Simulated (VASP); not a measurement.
Wanted: the native input for a VASP 6.6.1 run.

- Task: single point
- Functional: PBE
- Potentials or basis: VASP PAW PBE potentials, release 64 (Li_sv, Ge_d, N)
- Cutoff: 520 eV
- k mesh: 6 × 6 × 1
- Occupations: gaussian, width 0.1 eV
- Spin: no spin polarisation
- Dipole correction: no
- Further INCAR settings: ALGO = Normal; EDIFF = 1e-07; NBANDS = 56

The structure of LiGeN lies in POSCAR:

```
LiGeN
1.0
    3.0160300849      0.0003467702     -0.0007357280
   -1.5077195705      2.6119859644      0.0022159733
   -0.0046865542      0.0135004946     18.8480786908
Li Ge N
4 4 4
Direct
    0.6644583849      0.3305024338      0.3709039639
    0.6649415318      0.3303972368      0.8708868333
    0.3347466276      0.6678791858      0.1209052494
    0.3316584882      0.6660751111      0.6208584017
    0.0006046182      0.0003179454      0.2492721975
    0.0010928968      0.0028928728      0.7492818011
   -0.0008769088      1.0001078501      0.4992707240
    1.0013043524      1.0001786144      0.9992917641
    0.3340825665      0.6666437699      0.3021545257
    0.3344491575      0.6692721655      0.8021551399
    0.6679431612      0.3329385524      0.0521633103
    0.6655951235      0.3327942618      0.5521321292
```

One way to write it, as run:

INCAR

```
PREC = Accurate
ENCUT = 520
EDIFF = 1E-7
ISMEAR = 0
SIGMA = 0.1
LREAL = F
LASPH = T
NELM = 60
ALGO = Normal
ISIF = 2
LWAVE = F
LCHARG = F
GGA = PE
NBANDS = 56
```

KPOINTS

```
Automatic mesh
0
Gamma
  6 6 1
```

Potentials or basis: VASP PAW PBE potentials, release 64 (Li_sv, Ge_d, N).

The run is started by

```bash
$ cat potpaw_PBE.64/Li_sv/POTCAR potpaw_PBE.64/Ge_d/POTCAR potpaw_PBE.64/N/POTCAR > POTCAR
$ mpirun -np 1 vasp_std > vasp.out
```

Results of the run:

```yaml
Largest_force: 0.028 eV/Å
Band_gap_on_the_k_mesh: 1.46 eV
```

Run time: 2.2 min on 1 thread of Intel(R) Xeon(R) 6975P-C (Granite Rapids), with other jobs on the host, peak memory 0.33 GiB.
